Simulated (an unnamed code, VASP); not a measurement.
## Zr2Ta3O2 in VASP and in the unnamed code

```xyz
7
Lattice="5.5882 0.0000 0.0000 -2.7941 4.8395 0.0000 0.0000 0.0000 5.0649" Properties=species:S:1:pos:R:3 pbc="T T T"
Zr    0.0000    3.2263    2.5324
Zr    2.7941    1.6132    2.5324
Ta    2.7941    0.0000    0.0000
Ta   -1.3970    2.4198    0.0000
Ta    1.3970    2.4198    0.0000
O     0.0000    0.0000    0.7401
O     0.0000    0.0000    4.3248
```

Alike in both runs: functional PBE; k mesh 4 × 4 × 4; occupations gaussian, width 0.2 eV; no spin polarisation.

The unnamed code relaxed the structure, and its values are those at the end. VASP's run is a single point on that final structure, the one shown.

```csv
,VASP,unnamed code
version,VASP 6.6.1,unnamed code
potentials or method,"VASP PAW PBE potentials, release 64 (Zr_sv, Ta_sv_GW, O)","scalar-relativistic, plane waves, PAW"
plane-wave cutoff (eV),700,420
valence electrons in the cell,75,75
```

```tsv
	VASP	unnamed code	unnamed code less VASP
gap on the k mesh at the Fermi level (eV)	none	none	-
pressure (GPa)	-0.1	0.1	+0.11
rms of the force components (eV/Å)	0.062	0.000	-0.0618
```

A gap of «none» marks a metal or a gap that the smearing closes.

Spin-orbit coupling is off throughout.

Run times:

|  | VASP | unnamed code |
| --- | --- | --- |
| wall time | not given | 39 s |
| run on | 1 core | 1 thread |
| processor | AMD EPYC 7R43 (Zen 3) | Intel Xeon at 2.7 GHz |
| launch command | `mpirun -np 1 vasp_std > vasp.out` | `dft run input.yaml --threads 1 --pin off --max-ram 2560MiB --backend cpu --events-out ev --progress --plain --runs-dir out` |

Each run was timed once on a host shared with other jobs, which can slow it. The unnamed code's time covers its whole relaxation, of 8 steps. The unnamed code was a development build.
